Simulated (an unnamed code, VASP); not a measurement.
## Re in VASP and in the unnamed code

```xyz
1
Lattice="-1.3840 1.3840 1.9573 1.3840 -1.3840 1.9573 1.3840 1.3840 -1.9573" Properties=species:S:1:pos:R:3 pbc="T T T"
Re    0.0000    0.0000    0.0000
```

Alike in both runs: task single point; functional PBEsol; k mesh 28 × 28 × 28; occupations gaussian, width 0.1 eV; no spin polarisation.

|  | VASP | unnamed code |
| --- | --- | --- |
| version | VASP 6.6.1 | unnamed code |
| potentials or method | VASP PAW PBE potentials, release 64 (Re) | scalar-relativistic, plane waves, PAW |
| plane-wave cutoff (eV) | 520 | 420 |
| valence electrons in the cell | 7 | 15 |

The unnamed code gave:

| Item | Value |
| --- | --- |
| gap on the k mesh at the Fermi level (eV) | none |
| pressure (GPa) | -9.8 |

Q: Which values does VASP return?

A: gap on the k mesh at the Fermi level (eV): none; pressure (GPa): -10.1.

VASP's potentials were made for PBE, not for PBEsol. A gap of «none» marks a metal or a gap that the smearing closes. VASP's potentials hold 7 valence electrons a cell and the unnamed code's 15, so a difference there can come from the potentials and not from the codes. The unnamed code's warnings: structure snapped to symmetry.

Spin-orbit coupling is off throughout.

How long it took:

|  | VASP | unnamed code |
| --- | --- | --- |
| wall time | not given | 18 s |
| run on | 1 core | 1 thread |
| processor | Intel Xeon 6975P-C (Granite Rapids) | Intel Xeon at 2.7 GHz |
| launch command | `mpirun -np 1 vasp_std > vasp.out` | `dft run input.yaml --threads 1 --pin off --max-ram 2560MiB --backend cpu --events-out ev --progress --plain --runs-dir out` |

Each run was timed once on a host shared with other jobs, which can slow it. A run may also have computed things that aren't shown. The unnamed code was a development build. These times show the scale of the cost.
